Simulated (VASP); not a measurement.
Set up this calculation in VASP 6.6.1, as the native input.

```
Task                               : single point
Functional                         : HSE06
Potentials or basis                : VASP PAW PBE potentials, release 64 (Na_pv, H)
Cutoff                             : 520 eV
k mesh                             : 6 × 6 × 4
Occupations                        : gaussian, width 0.01 eV
Spin                               : no spin polarisation
Dipole correction                  : no
Grid for exact exchange (PRECFOCK) : Normal
Further INCAR settings             : ALGO = Normal; EDIFF = 1e-06; NBANDS = 16
Share of exact exchange            : 0.25
Screening parameter                : 0.2079 1/Å
```

Crystal: NaH.

```
CELL_PARAMETERS angstrom
3.95328 0.04289 0.00000
-1.93949 3.40220 0.00000
0.00000 0.00000 4.82829
ATOMIC_POSITIONS crystal
Na 0.33049 0.66677 0.93750
Na 0.66951 0.33323 0.43750
H 0.33006 0.66674 0.43750
H 0.66994 0.33326 0.93750
```

This cell differs from its parent crystal: shear xy strain +2.2%.

These files were run (other wordings do the same):

POSCAR

```
NaH
1.0
    3.9532815480      0.0428931048      0.0000000000
   -1.9394942556      3.4021956965      0.0000000000
    0.0000000000      0.0000000000      4.8282923038
Na H
2 2
Direct
    0.3304946595      0.6667724531     -0.0625000000
    0.6695053405      0.3332275469      0.4375000000
    0.3300612698      0.6667433221      0.4375000000
    0.6699387302      0.3332566779      0.9375000000
```

INCAR.step1

```
PREC = Accurate ; ENCUT = 520
EDIFF = 1E-5 ; ISMEAR = 0
SIGMA = 0.01 ; LREAL = F
LASPH = T ; NELM = 100
ALGO = Normal ; ISIF = 2
LWAVE = T ; LCHARG = F
NBANDS = 16 ; GGA = PE
KPAR = 2
```

INCAR.step2

```
PREC = Accurate ; ENCUT = 520
EDIFF = 1E-6 ; ISMEAR = 0
SIGMA = 0.01 ; LREAL = F
LASPH = T ; NELM = 100
ALGO = Normal ; ISIF = 2
LWAVE = F ; LCHARG = F
GGA = PE ; LHFCALC = T
HFSCREEN = 0.2079 ; PRECFOCK = Normal
NBANDS = 16 ; ISTART = 1
KPAR = 2
```

KPOINTS

```
Automatic mesh
0
Gamma
  6 6 4
```

Potentials or basis: VASP PAW PBE potentials, release 64 (Na_pv, H).

Command:

```console
$ cat potpaw_PBE.64/Na_pv/POTCAR potpaw_PBE.64/H/POTCAR > POTCAR
$ cp INCAR.step1 INCAR
$ mpirun -np 2 vasp_std > vasp.out
$ cp INCAR.step2 INCAR
$ mpirun -np 2 vasp_std > vasp.out
```

Results of the run:

| Quantity | Value |
| --- | --- |
| Pressure | 0.1 GPa |
| Band gap on the k mesh | 4.26 eV (least direct gap 5.20 eV) |

Caveat: the cell differs from its parent crystal (shear xy strain +2.2%); the structure was generated, so it needn't be the stable form of NaH; the PAW data sets were made with another functional, which shifts forces and pressure a little.

It took 29 min on 2 MPI ranks on Intel(R) Xeon(R) Platinum 8488C (Sapphire Rapids), with other jobs on the host, peak memory 0.33 GiB a rank.
